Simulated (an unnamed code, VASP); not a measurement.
## PtSO in VASP and in the unnamed code

File INCAR:

```
SYSTEM = PtSO
PREC = Accurate ; ENCUT = 520
EDIFF = 1E-7 ; ISMEAR = -1
SIGMA = 0.02 ; LREAL = .FALSE.
LASPH = .TRUE. ; NELM = 100
ALGO = Normal ; ISIF = 2
LWAVE = .FALSE. ; LCHARG = .FALSE.
LDIPOL = .TRUE. ; IDIPOL = 3
DIPOL = 0.5 0.5 0.309 ; GGA = PE
NBANDS = 18
```

File KPOINTS:

```
Automatic mesh
0
G
  12 12 1
  0 0 0
```

Contents of POSCAR:

```
PtSO
1.0
    3.3429149168      0.0000000000      0.0000000000
   -1.6714574584      2.8950492407      0.0000000000
    0.0000000000      0.0000000000     29.1078253048
Pt O S
1 1 1
Direct
    0.0000000000      0.0000000000      0.3119033094
    0.3333333333      0.6666666667      0.3450409456
    0.6666666667      0.3333333333      0.2706413587
```

Input for the unnamed code:

```yaml
crystal:
  lattice:
    - [3.3429149168, 0.0, 0.0]
    - [-1.6714574584, 2.8950492407, 0.0]
    - [0.0, 0.0, 29.1078253048]
  atoms:
    - { symbol: Pt, position: [0.0, 0.0, 0.3119033094] }
    - { symbol: O, position: [0.3333333333, 0.6666666667, 0.3450409456] }
    - { symbol: S, position: [0.6666666667, 0.3333333333, 0.2706413587] }
  periodic: [true, true, false]
kpoints:
  mp_grid: { grid: [12, 12, 1] }
  band_path:
    path:
      - [0, 0, 0]
      - [0.5, 0, 0]
      - [0.333333333333, 0.333333333333, 0]
      - [0, 0, 0]
    npoints: 10
hamiltonian:
  xc: pbe
scf:
  occupations: { method: fermi_dirac, width: 0.02 }
  n_extra_bands: 4
output:
  forces: true
  stress: true
  eigenvalues: true
```

Alike in both runs: task single point; functional PBE; k mesh 12 × 12 × 1; occupations fermi-dirac, width 0.02 eV; no spin polarisation.

|  | VASP | unnamed code |
| --- | --- | --- |
| version | VASP 6.6.1 | unnamed code |
| potentials or method | VASP PAW PBE potentials, release 64 (Pt, O, S) | plane waves, PAW |
| plane-wave cutoff (eV) | 520 | 420 |
| valence electrons in the cell | 22 | 30 |

```csv
,VASP,unnamed code,unnamed code less VASP
gap on the k mesh at the Fermi level (eV),1.29,1.30,+0.018
rms of the force components (eV/Å),0.127,0.127,-0.0001
```

Atom by atom the forces differ by 0.016 eV/Å (rms over components). VASP's potentials hold 22 valence electrons a cell and the unnamed code's 30, so a difference there can come from the potentials and not from the codes.

Spin-orbit coupling is off throughout.
